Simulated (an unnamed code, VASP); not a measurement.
## Two plane-wave programs on BeH2O2

```
Be H O
1.0
     4.46524    0.00000    0.00000
     0.00000    4.61134    0.00000
     0.00000    0.00000    6.95853
Be H O
4 8 8
Direct
  0.95867 0.19316 0.87297
  0.54133 0.80684 0.37297
  0.45867 0.30684 0.12703
  0.04133 0.69316 0.62703
  0.72572 0.59438 0.92263
  0.77428 0.40562 0.42263
  0.22572 0.90562 0.07737
  0.27428 0.09438 0.57737
  0.64056 0.91261 0.71423
  0.85944 0.08739 0.21423
  0.14056 0.58739 0.28577
  0.35944 0.41261 0.78577
  0.82501 0.60952 0.44512
  0.67499 0.39048 0.94512
  0.32501 0.89048 0.55488
  0.17499 0.10952 0.05488
  0.83962 0.89729 0.77340
  0.66038 0.10271 0.27340
  0.33962 0.60271 0.22660
  0.16038 0.39729 0.72660
```

Alike in both runs: task electric field gradients; functional r2SCAN; k mesh 6 × 5 × 4; occupations fermi-dirac, width 0.02 eV; no spin polarisation.

|  | VASP | unnamed code |
| --- | --- | --- |
| version | VASP 6.6.1 | unnamed code |
| potentials or method | VASP PAW PBE potentials, release 64 (Be, H_h, O_h) | plane-wave PAW, scalar-relativistic |
| plane-wave cutoff (eV) | 910 | 500 |
| valence electrons in the cell | 64 | 64 |

```csv
,VASP,unnamed code,unnamed code less VASP
gap on the k mesh at the Fermi level (eV),6.37,6.37,-0.005
rms of the force components (eV/Å),0.049,0.067,+0.0178
size of Vzz on the site where it differs most (V/Å²),102.2,103.6,+1.35
```

VASP's potentials were made for PBE, not for r2SCAN. Atom by atom the forces differ by 0.019 eV/Å (rms over components).

Noted on VASP's run: the cutoff is under 1.25 times that of the potentials, so the pressure is a little rough.

Run times:

- unnamed code: 76 s of wall time on 1 thread of an Arm Neoverse V2, started by `dft run input.yaml --threads 1 --pin off --max-ram 2560MiB --backend cpu --events-out ev --progress --plain --runs-dir out`.

Each time is that of a single run on a host shared with other jobs, which can slow it. A run may also have computed things that aren't shown. The unnamed code was a development build.
